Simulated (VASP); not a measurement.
# GaSe (P6_3/mmc) in VASP: single point with r2SCAN

Aim: the single point of GaSe with r2SCAN.

Everything below comes from runs of VASP 6.6.1. Logs are shortened: lines on timing, memory, paths and dates and some standing lists are left out, and cuts for length are marked.

### Step 1. The cell of the first run

The structure is hexagonal, space group P6_3/mmc (No. 194). The conventional cell has a = 3.754 Å, b = 3.754 Å, c = 16.114 Å, α = 90.00°, β = 90.00°, γ = 120.00°. Within 3.2 Å of Ga (site symmetry 3m) lie 1 Ga at 2.43 Å and 3 Se at 2.46 Å. Se (site symmetry 3m) has 3 Ga at 2.46 Å within 3.2 Å.

### Step 2. Single point, r2SCAN

The input, POSCAR:

```
GaSe
1.0
    3.7538614087      0.0000000000      0.0000000000
   -1.8769307043      3.2509393422      0.0000000000
    0.0000000000      0.0000000000     16.1141381679
Ga Se
4 4
Direct
    0.3333333333      0.6666666667      0.1745426764
    0.6666666667      0.3333333333      0.6745426764
    0.3333333333      0.6666666667      0.3254573236
    0.6666666667      0.3333333333      0.8254573236
    0.3333333333      0.6666666667      0.6026786772
    0.6666666667      0.3333333333      0.1026786772
    0.3333333333      0.6666666667      0.8973213228
    0.6666666667      0.3333333333      0.3973213228
```

The input, INCAR.step1:

```
SYSTEM = GaSe
PREC = Accurate
ENCUT = 550
ISMEAR = 0
SIGMA = 0.01
LREAL = .False.
LASPH = .True.
NELM = 120
NBANDS = 48
GGA = PE
ALGO = Normal
EDIFF = 1E-5
LWAVE = .True.
LCHARG = .False.
GGA_COMPAT = .False.
```

The input, INCAR.step2:

```
SYSTEM = GaSe
PREC = Accurate
ENCUT = 550
EDIFF = 1E-6
ISMEAR = 0
SIGMA = 0.01
LREAL = .False.
LASPH = .True.
NELM = 120
ALGO = Normal
ISIF = 2
LWAVE = .False.
LCHARG = .True.
METAGGA = R2SCAN
LMIXTAU = .True.
LELF = .True.
LVHAR = .True.
NBANDS = 48
ISTART = 1
GGA_COMPAT = .False.
```

The input, KPOINTS:

```
Automatic mesh
0
Gamma
  12 12 2
  0 0 0
```

Potentials or basis: VASP PAW PBE potentials, release 64 (Ga_d, Se).

The run is started by

```
$ cat potpaw_PBE.64/Ga_d/POTCAR potpaw_PBE.64/Se/POTCAR > POTCAR
$ cp INCAR.step1 INCAR
$ mpirun -np 1 vasp_std > vasp.out
$ cp INCAR.step2 INCAR
$ mpirun -np 1 vasp_std > vasp.out
```

OUTCAR:

```text
SYSTEM = GaSe
   PREC = Accurate
   ENCUT = 550
   EDIFF = 1E-6
   ISMEAR = 0
   LREAL = .False.
   LASPH = .True.
   NELM = 120
   ISIF = 2
   METAGGA = R2SCAN
   ISTART = 1

 ion  position               nearest neighbor table
   1  0.333  0.667  0.175-   3 2.43   6 2.46   6 2.46   6 2.46
   2  0.667  0.333  0.675-   4 2.43   5 2.46   5 2.46   5 2.46
   3  0.333  0.667  0.325-   1 2.43   8 2.46   8 2.46   8 2.46
   4  0.667  0.333  0.825-   2 2.43   7 2.46   7 2.46   7 2.46
   5  0.333  0.667  0.603-   2 2.46   2 2.46   2 2.46
   6  0.667  0.333  0.103-   1 2.46   1 2.46   1 2.46
   7  0.333  0.667  0.897-   4 2.46   4 2.46   4 2.46
   8  0.667  0.333  0.397-   3 2.46   3 2.46   3 2.46

  LATTYP: Found a hexagonal cell.
 ALAT       =     3.7538614087
 C/A-ratio  =     4.2926832969

  Lattice vectors:

 A1 = (   3.7538614087,   0.0000000000,   0.0000000000)
 A2 = (  -1.8769307043,   3.2509393422,   0.0000000000)
 A3 = (   0.0000000000,   0.0000000000,  16.1141381679)

Analysis of symmetry for initial positions (statically):
=====================================================================
 Subroutine PRICEL returns:
 Original cell was already a primitive cell.

 Routine SETGRP: Setting up the symmetry group for a
 hexagonal supercell.

 Subroutine GETGRP returns: Found 24 space group operations
 (whereof 12 operations were pure point group operations)
 out of a pool of 24 trial point group operations.

The static configuration has the point symmetry D_3d.
 The point group associated with its full space group is D_6h.

Analysis of symmetry for dynamics (positions and initial velocities):
=====================================================================
 Subroutine PRICEL returns:
 Original cell was already a primitive cell.

 Routine SETGRP: Setting up the symmetry group for a
 hexagonal supercell.

 Subroutine GETGRP returns: Found 24 space group operations
 (whereof 12 operations were pure point group operations)
 out of a pool of 24 trial point group operations.

The dynamic configuration has the point symmetry D_3d.
 The point group associated with its full space group is D_6h.

 Subroutine INISYM returns: Found 24 space group operations
 (whereof 12 operations are pure point group operations),
 and found     1 'primitive' translations

----------------------------------------------------------------------------------------

                                     Primitive cell

  volume of cell :     196.6501

  direct lattice vectors                    reciprocal lattice vectors
     3.753861409  0.000000000  0.000000000     0.266392360  0.153801701  0.000000000
    -1.876930704  3.250939342  0.000000000     0.000000000  0.307603402  0.000000000
     0.000000000  0.000000000 16.114138168     0.000000000  0.000000000  0.062057306

  length of vectors
     3.753861409  3.753861409 16.114138168     0.307603402  0.307603402  0.062057306

  position of ions in fractional coordinates (direct lattice)
     0.333333333  0.666666667  0.174542676
     0.666666667  0.333333333  0.674542676
     0.333333333  0.666666667  0.325457324
     0.666666667  0.333333333  0.825457324
     0.333333333  0.666666667  0.602678677
     0.666666667  0.333333333  0.102678677
     0.333333333  0.666666667  0.897321323
     0.666666667  0.333333333  0.397321323

  ion indices of the primitive-cell ions
   primitive index   ion index
                 1           1
                 2           2
                 3           3
                 4           4
                 5           5
                 6           6
                 7           7
                 8           8

----------------------------------------------------------------------------------------

 KPOINTS: Automatic mesh

Automatic generation of k-mesh.
 Grid dimensions read from file:
 generate k-points for:   12   12    2

 Generating k-lattice:

  Cartesian coordinates                     Fractional coordinates (reciprocal lattice)
     0.022199363  0.012816808  0.000000000     0.083333333  0.000000000  0.000000000
     0.000000000  0.025633617  0.000000000     0.000000000  0.083333333  0.000000000
     0.000000000  0.000000000  0.031028653     0.000000000  0.000000000  0.500000000

  Length of vectors
     0.025633617  0.025633617  0.031028653

  Shift w.r.t. Gamma in fractional coordinates (k-lattice)
     0.000000000  0.000000000  0.000000000

 Subroutine IBZKPT returns following result:
 ===========================================

 Found     38 irreducible k-points:

 Following reciprocal coordinates:
            Coordinates               Weight
  0.000000  0.000000  0.000000      1.000000
  0.083333 -0.000000  0.000000      6.000000
  0.166667  0.000000  0.000000      6.000000
  0.250000 -0.000000  0.000000      6.000000
  0.333333 -0.000000  0.000000      6.000000
  0.416667 -0.000000  0.000000      6.000000
[... 16 lines left out ...]
  0.250000 -0.000000  0.500000      6.000000
  0.333333 -0.000000  0.500000      6.000000
 [... further k-points ...]
   k-points           NKPTS =     38   k-points in BZ     NKDIM =     38   number of bands    NBANDS=     48
   number of dos      NEDOS =    301   number of ions     NIONS =      8
   total plane-waves  NPLWV = 113400
   dimension x,y,z NGX =    30 NGY =   30 NGZ =  126
   dimension x,y,z NGXF=    60 NGYF=   60 NGZF=  252
   ions per type =               4   4
   NGX,Y,Z   is equivalent  to a cutoff of  13.29, 13.29, 13.00 a.u.
   NGXF,Y,Z  is equivalent  to a cutoff of  26.57, 26.57, 26.00 a.u.
 SYSTEM =  GaSe
   PREC   = accura    normal or accurate (medium, high low for compatibility)
   ISTART =      1    job   : 0-new  1-cont  2-samecut
   ICHARG =      0    charge: 1-file 2-atom 10-const
   ISPIN  =      1    spin polarized calculation?
   LNONCOLLINEAR =      F non collinear calculations
   LSORBIT =      F    spin-orbit coupling
   LASPH  =      T    aspherical Exc in radial PAW
   ENCUT  =  550.0 eV  40.42 Ry    6.36 a.u.   7.18  7.18 30.81*2*pi/ulx,y,z
   NELM   =    120;   NELMIN=  2; NELMDL=  0     # of ELM steps
   EDIFF  = 0.1E-05   stopping-criterion for ELM
   LREAL  =      F    real-space projection
   EDIFFG = 0.1E-04   stopping-criterion for IOM
   NSW    =      0    number of steps for IOM
   IBRION =     -1    ionic relax: 0-MD 1-quasi-New 2-CG
   NFREE  =      0    steps in history (QN), initial steepest desc. (CG)
   ISIF   =      2    stress and relaxation
   ISYM   =      2    0-nonsym 1-usesym 2-fastsym
   POTIM  = 0.5000    time-step for ionic-motion
   TEBEG  =    0.0;   TEEND  =   0.0 temperature during run
   PSTRESS=    0.0 pullay stress
   NELECT =      76.0000    total number of electrons
   NUPDOWN=      -1.0000    fix difference up-down
   EMIN   =  10.00;   EMAX   =-10.00  energy-range for DOS
   EFERMI =   0.00;   METHOD = LEGACY
   ISMEAR =     0;   SIGMA  =   0.01  broadening in eV -4-tet -1-fermi 0-gaus
   EFERMI_NEDOS =   21; number of points for ismear=-14 and -15
   IALGO  =     38    algorithm
   IMIX   =      4    mixing-type and parameters
     AMIX     =   0.40;   BMIX     =  1.00
     AMIX_MAG =   1.60;   BMIX_MAG =  1.00
  volume/ion in A,a.u.               =      24.58       165.88
  Fermi-wavevector in a.u.,A,eV,Ry     =   1.192471  2.253444 19.347321  1.421988
  Thomas-Fermi vector in A             =   2.328509
   LORBIT       =      0    0 simple, 1 ext, 2 COOP (PROOUT), +10 PAW based schemes
   METAGGA = R2SCAN    functional components
   LHFCALC =     F    Hartree Fock is set to
   AEXX    =    0.0000 exact exchange contribution
   IVDW    =     0    specifies the selected vdW correction
   LEPSILON=     F    determine dielectric tensor
   LRPA    =     F    only Hartree local field effects (RPA)
 non-spin polarized calculation
 Gauss-broadening in eV      SIGMA  =   0.01
  energy-cutoff  :      550.00
  volume of cell :      196.65
 maximum number of plane-waves:      5811
 NGX is ok and might be reduce to    30

 number of electron      76.0000022 magnetization

 Free energy of the ion-electron system (eV)
  ---------------------------------------------------
  ext. energy  EPLUGINS =         0.00000000
  ---------------------------------------------------
  free energy    TOTEN  =      -108.50529126 eV

  energy without entropy =     -108.50529126  energy(sigma->0) =     -108.50529126

 E-fermi :   3.1945     XC(G=0):  -9.8415

 val. band max:        3.1126961443   @ k =   0.0000   0.0000   0.0000
 cond. band min:       4.5788183082   @ k =   0.0000   0.0000   0.0000
 fundamental gap:      1.4661221639
 Fermi energy:         3.1945359045

 k-point     1 :       0.0000    0.0000    0.0000
  band No.  band energies     occupation
      1     -12.5218      2.00000
      2     -12.5206      2.00000
      3     -12.3898      2.00000
      4     -12.3898      2.00000
      5     -12.3896      2.00000
      6     -12.3896      2.00000
[... 40 lines left out ...]
     47       8.8598      0.00000
     48       8.8598      0.00000

 k-point     2 :       0.0833   -0.0000    0.0000
  band No.  band energies     occupation
      1     -12.5243      2.00000
      2     -12.5225      2.00000
      3     -12.4151      2.00000
      4     -12.4117      2.00000
      5     -12.3886      2.00000
      6     -12.3885      2.00000
[... 40 lines left out ...]
     47       8.5835      0.00000
     48       8.8372      0.00000

 k-point     3 :       0.1667    0.0000    0.0000
  band No.  band energies     occupation
      1     -12.5383      2.00000
      2     -12.5338      2.00000
      3     -12.4562      2.00000
      4     -12.4511      2.00000
      5     -12.4245      2.00000
      6     -12.4139      2.00000
[... 40 lines left out ...]
     47       8.2075      0.00000
     48       8.6358      0.00000

 k-point     4 :       0.2500   -0.0000    0.0000
  band No.  band energies     occupation
      1     -12.5715      2.00000
      2     -12.5640      2.00000
      3     -12.4811      2.00000
      4     -12.4739      2.00000
      5     -12.4713      2.00000
      6     -12.4704      2.00000
[... 958 lines left out ...]
     47       8.4317      0.00000
     48       8.4317      0.00000

 k-point    23 :       0.2500   -0.0000    0.5000
  band No.  band energies     occupation
      1     -12.5679      2.00000
      2     -12.5679      2.00000
      3     -12.4772      2.00000
      4     -12.4772      2.00000
      5     -12.4710      2.00000
      6     -12.4710      2.00000
[... 40 lines left out ...]
     47       8.2554      0.00000
     48       8.2554      0.00000

 k-point    24 :       0.3333   -0.0000    0.5000
  band No.  band energies     occupation
      1     -12.6028      2.00000
      2     -12.6028      2.00000
      3     -12.5177      2.00000
      4     -12.5177      2.00000
      5     -12.4756      2.00000
      6     -12.4756      2.00000
[... 40 lines left out ...]
     47       8.1129      0.00000
     48       8.1129      0.00000

 [... further k-points ...]
[... 5 lines left out ...]
  --------------------------------------------------------------------------------------
  -------------------------------------------------------------------------------------
  Total        1.0852841      1.0852841      1.0425886      0.0000000      0.0000000      0.0000000
  in kB        8.8421896      8.8421896      8.4943347      0.0000000      0.0000000      0.0000000
  external PRESSURE =       8.7262379 kB  Pullay stress =       0.0000000 kB

 VOLUME and BASIS-vectors are now :
 -----------------------------------------------------------------------------
  energy-cutoff  :      550.00
  volume of cell :      196.65
      direct lattice vectors                 reciprocal lattice vectors
     3.753861409  0.000000000  0.000000000     0.266392360  0.153801701  0.000000000
    -1.876930704  3.250939342  0.000000000     0.000000000  0.307603402  0.000000000
     0.000000000  0.000000000 16.114138168     0.000000000  0.000000000  0.062057306

 POSITION                                       TOTAL-FORCE (eV/Angst)
 -----------------------------------------------------------------------------------
     -0.00000      2.16729      2.81260        -0.000000      0.000000      0.010603
      1.87693      1.08365     10.86967        -0.000000     -0.000000      0.010603
     -0.00000      2.16729      5.24446        -0.000000      0.000000     -0.010603
      1.87693      1.08365     13.30153         0.000000     -0.000000     -0.010603
     -0.00000      2.16729      9.71165         0.000000      0.000000      0.009036
      1.87693      1.08365      1.65458         0.000000     -0.000000      0.009036
     -0.00000      2.16729     14.45956         0.000000      0.000000     -0.009036
      1.87693      1.08365      6.40249        -0.000000      0.000000     -0.009036
 -----------------------------------------------------------------------------------
    total drift:                               -0.000000      0.000000     -0.000000

  FREE ENERGIE OF THE ION-ELECTRON SYSTEM (eV)
  ---------------------------------------------------
  free  energy   TOTEN  =      -108.5052912610 eV

  energy  without entropy=     -108.5052912610  energy(sigma->0) =     -108.50529126
```

Run time: 36 min. Hardware: 1 thread of Oxide Virtual Turin-like, shared host; peak memory 0.53 GiB.

What came out:

| Quantity | Value |
| --- | --- |
| Free energy | -108.5053 eV |
| Pressure | 0.9 GPa |
| Largest force | 0.011 eV/Å |
| Band gap on the k mesh | 1.47 eV |

Forces in eV/Å, atoms in the order of the input:
```
Ga   0.000  0.000  0.011
Ga   0.000  0.000  0.011
Ga   0.000  0.000 -0.011
Ga   0.000  0.000 -0.011
Se   0.000  0.000  0.009
Se   0.000  0.000  0.009
Se   0.000  0.000 -0.009
Se   0.000  0.000 -0.009
```

Caveat: the PAW data sets were made with another functional, which shifts forces and pressure a little. A k mesh can miss the band edges.
